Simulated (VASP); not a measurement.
Crystal: Mg3CdSe4.

```
Mg Cd Se
1.0
     3.77629    0.00000    0.00000
     0.00000    3.77629    0.00000
     0.00000    0.00000   10.67332
Mg Cd Se
3 1 4
Direct
  0.50000 0.50000 0.75043
  0.00000 0.00000 0.50000
  0.50000 0.50000 0.24957
  0.00000 0.00000 0.00000
  0.00000 0.00000 0.25308
  0.50000 0.50000 0.00000
  0.00000 0.00000 0.74692
  0.50000 0.50000 0.50000
```

The cell was generated, and may not be a known phase.

| Item | Value |
| --- | --- |
| Program | VASP 6.6.1 |
| Task | relaxation of cell and atoms |
| Functional | PBE |
| Potentials or basis | VASP PAW PBE potentials, release 64 (Mg, Cd, Se) |
| Cutoff | 600 eV |
| k mesh | 3 × 3 × 1 |
| Occupations | gaussian, width 0.15 eV |
| Spin | no spin polarisation |

At the start: pressure 11.3 GPa; volume 19.03 Å³/atom.

Where does the relaxation end?

Over 6 steps the energy falls by 92.7 meV/atom and the volume is 21.86 Å³/atom (+14.9 %); space group P4/mmm (No. 123, to 0.1 Å) before and after.

Step by step:
| step | energy change (eV) | largest force (eV/Å) | pressure (GPa) | volume (Å³) |
| --- | --- | --- | --- | --- |
| 1 | 0.0000 | 0.2905 | 11.31 | 152.21 |
| 2 | -0.6516 | 0.1023 | -2.75 | 183.73 |
| 3 | -0.7273 | 0.1061 | -0.06 | 174.82 |
| 4 | -0.7272 | 0.1059 | -0.22 | 175.30 |
| 5 | -0.7375 | 0.0893 | -0.13 | 175.08 |
| 6 | -0.7414 | 0.0690 | 0.00 | 174.85 |

Final structure:
```xyz
8
Lattice="4.0018 0.0000 0.0000 0.0000 4.0018 0.0000 0.0000 0.0000 10.9187" Properties=species:S:1:pos:R:3 pbc="T T T"
Mg    2.0009    2.0009    8.1788
Mg    0.0000    0.0000    5.4594
Mg    2.0009    2.0009    2.7400
Cd    0.0000    0.0000    0.0000
Se    0.0000    0.0000    2.7809
Se    2.0009    2.0009    0.0000
Se    4.0018    4.0018    8.1378
Se    2.0009    2.0009    5.4594
```

Caveat: the k points lie up to 0.58 Å⁻¹ apart in the final cell; the relaxation stopped at a loose force limit of 0.08 eV/Å, so its end isn't a converged minimum.

The PBE cell relaxation behind this (8 atoms in its input) took 2.8 min of wall time on one MPI rank of Intel Xeon (Emerald Rapids). Command: `mpirun -np 1 vasp_std > vasp.out`. The host was shared, so the time is rough.
